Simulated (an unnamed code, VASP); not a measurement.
**GaN: VASP beside the unnamed code**

File INCAR:

```
SYSTEM = GaN
PREC     = Accurate       ! precision mode
ENCUT    = 520            ! plane-wave cutoff, eV
EDIFF    = 1E-7           ! SCF threshold, eV
ISMEAR   = 0              ! smearing method
SIGMA    = 0.05           ! smearing width, eV
LREAL    = .False.        ! projectors in reciprocal space
LASPH    = .True.         ! aspherical terms in the spheres
NELM     = 60             ! most SCF steps
ALGO     = Normal         ! electronic algorithm
ISIF     = 2              ! what is computed and relaxed
LWAVE    = .False.        ! write WAVECAR
LCHARG   = .False.        ! write CHGCAR
GGA      = PE             ! functional
NBANDS   = 16             ! bands
```

Contents of KPOINTS:

```
Automatic mesh
0
Gamma
  12 12 12
  0 0 0
```

Contents of POSCAR:

```
GaN
1.0
   -0.2378946658      2.1410519926      2.1410519926
    2.1410519926     -0.2378946658      2.1410519926
    2.1410519926      2.1410519926     -0.2378946658
Ga N
1 1
Direct
    0.0000000000      0.0000000000      0.0000000000
    0.7500000000      0.7500000000      0.7500000000
```

Input for the unnamed code:

```yaml
crystal:
  lattice:
    - [-0.2378946658, 2.1410519926, 2.1410519926]
    - [2.1410519926, -0.2378946658, 2.1410519926]
    - [2.1410519926, 2.1410519926, -0.2378946658]
  atoms:
    - { symbol: Ga, position: [0.0, 0.0, 0.0] }
    - { symbol: "N", position: [0.75, 0.75, 0.75] }
basis:
  ecutwfc: 420
kpoints:
  mp_grid: { grid: [12, 12, 12] }
hamiltonian:
  xc: pbe
scf:
  occupations: { method: gaussian, width: 0.05 }
output:
  forces: true
  stress: true
  eigenvalues: true
  write_density: true
  write_potential: true
  elf: true
  volumetric_format: npy
```

Alike in both runs: task single point; functional PBE; k mesh 12 × 12 × 12; occupations gaussian, width 0.05 eV; no spin polarisation.

|  | VASP | unnamed code |
| --- | --- | --- |
| version | VASP 6.6.1 | unnamed code |
| potentials or method | VASP PAW PBE potentials, release 64 (Ga_d, N), cutoff 520 eV | scalar-relativistic, plane waves, PAW |
| valence electrons in the cell | 18 | 18 |

The unnamed code gave:

* gap on the k mesh at the Fermi level (eV): 1.06
* least direct gap on the mesh (eV): 1.06
* pressure (GPa): 13.2
* traceless stress, the component that is largest in VASP (GPa): 24.53
* rms of the force components (eV/Å): 1.819

Which values does VASP return?

gap on the k mesh at the Fermi level (eV): 1.06; least direct gap on the mesh (eV): 1.06; pressure (GPa): 13.1; traceless stress, the component that is largest in VASP (GPa): 24.22; rms of the force components (eV/Å): 1.768.

Atom by atom the forces differ by 0.051 eV/Å (rms over components).

Run times:

- unnamed code: 7.5 s of wall time on 1 thread of an Arm Neoverse V1, started by `dft run input.yaml --threads 1 --pin off --max-ram 2560MiB --backend cpu --events-out ev --progress --plain --runs-dir out`.

Each run was timed once on a shared host, so it is rough. A time includes anything else that the run computed. The unnamed code was a development build. These times show the scale of the cost.
